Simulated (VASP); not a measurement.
Input of a VASP 6.6.1 run:

INCAR

```
SYSTEM = ScAg3
PREC = Accurate
ENCUT = 500
EDIFF = 1E-6
ISMEAR = 1
SIGMA = 0.05
LREAL = .FALSE.
LASPH = .TRUE.
NELM = 120
ALGO = Normal
ISIF = 2
LWAVE = .FALSE.
LCHARG = .TRUE.
GGA = CA
LELF = .TRUE.
LVHAR = .TRUE.
NBANDS = 30
GGA_COMPAT = .FALSE.
```

KPOINTS

```
Automatic mesh
0
G
  6 6 6
  0 0 0
```

POSCAR

```
ScAg3
1.0
    0.0000000000      3.2192930440      3.2192930440
    3.2192930440      0.0000000000      3.2192930440
    3.2192930440      3.2192930440      0.0000000000
Sc Ag
1 3
Direct
    0.0000000000      0.0000000000      0.0000000000
    0.5000000000      0.5000000000      0.5000000000
    0.2500000000      0.2500000000      0.2500000000
    0.7500000000      0.7500000000      0.7500000000
```

Potentials or basis: VASP PAW LDA potentials, release 64 (Sc_sv, Ag).

The run is started by

```sh
$ cat potpaw_LDA.64/Sc_sv/POTCAR potpaw_LDA.64/Ag/POTCAR > POTCAR
$ mpirun -np 1 vasp_std > vasp.out
```

**Question.** Predict the pressure.

**Answer.** 2.8 GPa.

**Question.** Predict the band gap on the k mesh.

**Answer.** Zero (bands 22 and 23 overlap by 1.82 eV).

Cost: the LDA single point behind this (4 atoms in its input) needed 36 s on one MPI rank of Intel Xeon 8481C. The host was shared, so the time is rough.
